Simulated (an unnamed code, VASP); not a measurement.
Sc in VASP and in the unnamed code

```xyz
1
Lattice="0.0000 2.4521 2.4521 2.4521 0.0000 2.4521 2.4521 2.4521 0.0000" Properties=species:S:1:pos:R:3 pbc="T T T"
Sc    0.0000    0.0000    0.0000
```

Change from the starting cell: strain +0.080 along x and y, +0.080 along z, atoms carried along.

Alike in both runs: task single point; functional r2SCAN; k mesh 18 × 18 × 18; occupations gaussian, width 0.15 eV; no spin polarisation.

```csv
,VASP,unnamed code
version,VASP 6.6.1,unnamed code
potentials or method,"VASP PAW PBE potentials, release 64 (Sc_sv)","scalar-relativistic, plane waves, PAW"
plane-wave cutoff (eV),520,500
valence electrons in the cell,11,11
```

|  | VASP | unnamed code | unnamed code less VASP |
| --- | --- | --- | --- |
| gap on the k mesh at the Fermi level (eV) | none | none | - |
| pressure (GPa) | -6.6 | -6.7 | -0.11 |

VASP's potentials were made for PBE, not for r2SCAN. A gap of «none» marks a metal or a gap that the smearing closes. With one functional, cell and mesh, what is left measures potentials, basis and numerics.

Cost of the runs:

- unnamed code: 7.5 s of wall time on 1 thread of an Arm Neoverse V1, started by `dft run input.yaml --threads 1 --pin off --max-ram 2560MiB --backend cpu --events-out ev --progress --plain --runs-dir out`.

Each run was timed once on a host shared with other jobs, which can slow it. A run may also have computed things that aren't shown. The unnamed code was a development build. These times show the scale of the cost.
